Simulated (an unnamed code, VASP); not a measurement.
**Two plane-wave programs on HC20**

```
C H
1.0
     7.20155    0.00000    0.00000
    -3.31941    7.79078    0.00000
     0.00000    0.00000   22.79168
C H
40 2
Cartesian
  1.2478 1.2988 4.0000
  -0.4119 5.1941 4.0000
  4.8486 1.2988 4.0000
  3.1889 5.1941 4.0000
  0.6932 2.5966 4.0000
  -0.9665 6.4920 4.0000
  4.2940 2.5966 4.0000
  2.6343 6.4920 4.0000
  0.4180 3.2465 5.2223
  -1.2417 7.1418 5.2223
  4.0188 3.2465 5.2223
  2.3591 7.1418 5.2223
  1.5231 0.6489 5.2223
  -0.1366 4.5443 5.2223
  5.1239 0.6489 5.2223
  3.4642 4.5443 5.2223
  1.2442 1.3061 6.4438
  -0.4155 5.2015 6.4438
  4.8450 1.3061 6.4438
  3.1853 5.2015 6.4438
  0.6969 2.5893 6.4438
  -0.9628 6.4846 6.4438
  4.2976 2.5893 6.4438
  2.6379 6.4846 6.4438
  0.4122 3.2592 7.6703
  -1.2475 7.1546 7.6703
  4.0130 3.2592 7.6703
  2.3533 7.1546 7.6703
  1.5289 0.6362 7.6703
  -0.1308 4.5316 7.6703
  5.1296 0.6362 7.6703
  3.4699 4.5316 7.6703
  1.2137 1.3803 8.7917
  -0.4460 5.2757 8.7917
  4.8144 1.3803 8.7917
  3.1547 5.2757 8.7917
  0.7274 2.5151 8.7917
  -0.9323 6.4105 8.7917
  4.3282 2.5151 8.7917
  2.6685 6.4105 8.7917
  6.4909 1.6646 9.5617
  5.7662 3.3656 9.5617
```

Alike in both runs: task single point; functional LDA; k mesh 4 × 4 × 1; occupations gaussian, width 0.05 eV; no spin polarisation.

|  | VASP | unnamed code |
| --- | --- | --- |
| version | VASP 6.6.1 | unnamed code |
| potentials or method | VASP PAW LDA potentials, release 64 (C, H) | scalar-relativistic, plane waves, PAW |
| plane-wave cutoff (eV) | 520 | 420 |
| valence electrons in the cell | 162 | 162 |

The unnamed code gave:

| Quantity | Value |
| --- | --- |
| gap on the k mesh at the Fermi level (eV) | 0.05 |
| least direct gap on the mesh (eV) | 0.08 |
| rms of the force components (eV/Å) | 2.029 |

Question: Which values does VASP return?

Answer: gap on the k mesh at the Fermi level (eV): 0.05; least direct gap on the mesh (eV): 0.08; rms of the force components (eV/Å): 2.025.

The unnamed code warns that its potentials were made for another functional, while VASP's fit it. LDA's correlation is that of Perdew and Zunger in VASP and of Perdew and Wang (1992) in the unnamed code. Atom by atom the forces differ by 0.029 eV/Å (rms over components).

Run times:

|  | VASP | unnamed code |
| --- | --- | --- |
| wall time | not given | 87 s |
| run on | 1 MPI rank | 4 threads |
| processor | AMD EPYC 7R13 (Zen 3) | Arm Neoverse N1 |
| GPUs | 1 NVIDIA H100 GPU | none |
| launch command | `mpirun -np 1 vasp_std > vasp.out` | `dft run input.yaml --threads 4 --pin off --max-ram 12288MiB --backend cpu --events-out ev --progress --plain --runs-dir out` |

Each run was timed once on a host shared with other jobs, which can slow it. A time includes anything else that the run computed. The unnamed code was a development build.
